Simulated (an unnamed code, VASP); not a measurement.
CsCl in VASP and in the unnamed code

File INCAR:

```
PREC = Accurate
ENCUT = 500
EDIFF = 1E-6
ISMEAR = 0
SIGMA = 0.05
LREAL = False
LASPH = True
NELM = 120
ALGO = Normal
ISIF = 2
LWAVE = False
LCHARG = False
GGA = PS
NBANDS = 15
GGA_COMPAT = False
```

Contents of KPOINTS:

```
regular mesh
0
Gamma
  4 4 4
```

POSCAR

```
CsCl
1.0
    0.0000000000      3.8293278372      3.8293278372
    3.8293278372      0.0000000000      3.8293278372
    3.8293278372      3.8293278372      0.0000000000
Cs Cl
1 1
Direct
    0.0000000000      0.0000000000      0.0000000000
    0.2500000000      0.2500000000      0.2500000000
```

Input for the unnamed code:

```yaml
crystal:
  lattice:
    - [0.0, 3.8293278372, 3.8293278372]
    - [3.8293278372, 0.0, 3.8293278372]
    - [3.8293278372, 3.8293278372, 0.0]
  atoms:
    - { symbol: Cs, position: [0.0, 0.0, 0.0] }
    - { symbol: Cl, position: [0.25, 0.25, 0.25] }
basis:
  ecutwfc: 420
kpoints:
  mp_grid: { grid: [4, 4, 4] }
hamiltonian:
  xc: pbesol
scf:
  occupations: { method: gaussian, width: 0.05 }
output:
  forces: true
  stress: true
  eigenvalues: true
```

Alike in both runs: task single point; functional PBEsol; k mesh 4 × 4 × 4; occupations gaussian, width 0.05 eV; no spin polarisation.

|  | VASP | unnamed code |
| --- | --- | --- |
| version | VASP 6.6.1 | unnamed code |
| potentials or method | VASP PAW PBE potentials, release 64 (Cs_sv, Cl), cutoff 500 eV | scalar-relativistic, plane waves, PAW |
| valence electrons in the cell | 16 | 16 |

```csv
,VASP,unnamed code,unnamed code less VASP
gap on the k mesh at the Fermi level (eV),4.48,4.48,+0.003
least direct gap on the mesh (eV),4.76,4.77,+0.003
pressure (GPa),0.0,0.0,-0.01
```

VASP's potentials were made for PBE, not for PBEsol. The functional is the same, so the differences come from potentials, cutoffs and numerics.

Neither program's run includes spin-orbit coupling.

How long it took:

- unnamed code: 2.7 s of wall time on 1 thread (processor not recorded), started by `dft run input.yaml --threads 1 --pin off --max-ram 1228MiB --backend cpu --events-out ev --progress --plain --runs-dir out`.

Each run was timed once on a shared host, so it is rough. A time includes anything else that the run computed. The unnamed code was a development build.
